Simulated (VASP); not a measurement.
A run of VASP 6.6.1 is set up as follows.

The input INCAR:

```
SYSTEM = HoSi2O
PREC = Accurate
ENCUT = 600
EDIFF = 1E-6
ISMEAR = 0
SIGMA = 0.1
LREAL = .FALSE.
LASPH = .TRUE.
NELM = 200
ALGO = Normal
ISIF = 2
LWAVE = .FALSE.
LCHARG = .TRUE.
GGA = PE
LELF = .TRUE.
LVHAR = .TRUE.
NBANDS = 20
GGA_COMPAT = .FALSE.
LMAXMIX = 6
```

Contents of KPOINTS:

```
Automatic mesh
0
G
  4 4 4
  0 0 0
```

POSCAR

```
HoSi2O
1.0
    4.0853210700      0.0000000000      0.0000000000
    0.0000000000      4.0853210700      0.0000000000
    0.0000000000      0.0000000000      4.1117805000
Ho Si O
1 2 1
Direct
    0.0000000000      0.0000000000      0.8512721300
    0.5000000000      0.0000000000      0.5905324500
    0.0000000000      0.5000000000      0.5905324500
    0.0000000000      0.0000000000      0.3901772700
```

Potentials or basis: VASP PAW PBE potentials, release 64 (Ho_3, Si, O), 4f in core.

The run is started by

```bash
$ cat potpaw_PBE.64/Ho_3/POTCAR potpaw_PBE.64/Si/POTCAR potpaw_PBE.64/O/POTCAR > POTCAR
$ mpirun -np 1 vasp_std > vasp.out
```

What does it give for the band gap on the k mesh?

Zero (an odd number of electrons rules out a gap without spin polarisation).

Predict the largest force.

13.576 eV/Å.

What does it give for the pressure?

49.6 GPa.

Forces in eV/Å, atoms in the order of the input:
```
Ho   0.000  0.000 13.576
Si   0.000  0.000 -3.883
Si   0.000  0.000 -3.883
O    0.000  0.000 -5.811
```

Caveat: the k points lie up to 0.38 Å⁻¹ apart, too coarse for converged energies and pressures of a metal; spin-orbit coupling is left out, which moves the levels of the heavy elements; the 4f electrons are frozen in the core, so they carry no moment and show no levels; an odd number of electrons without spin polarisation forces a metal; a magnetic or distorted state may lie lower; the run has no spin polarisation. Spin polarisation is off, so any magnetic state and its effect on volume and gap are missing.

The PBE single point behind this (4 atoms in its input) took 20 s (wall time) on one MPI rank of AMD EPYC 9R45 (Zen 5). The host was shared, so the time is rough.
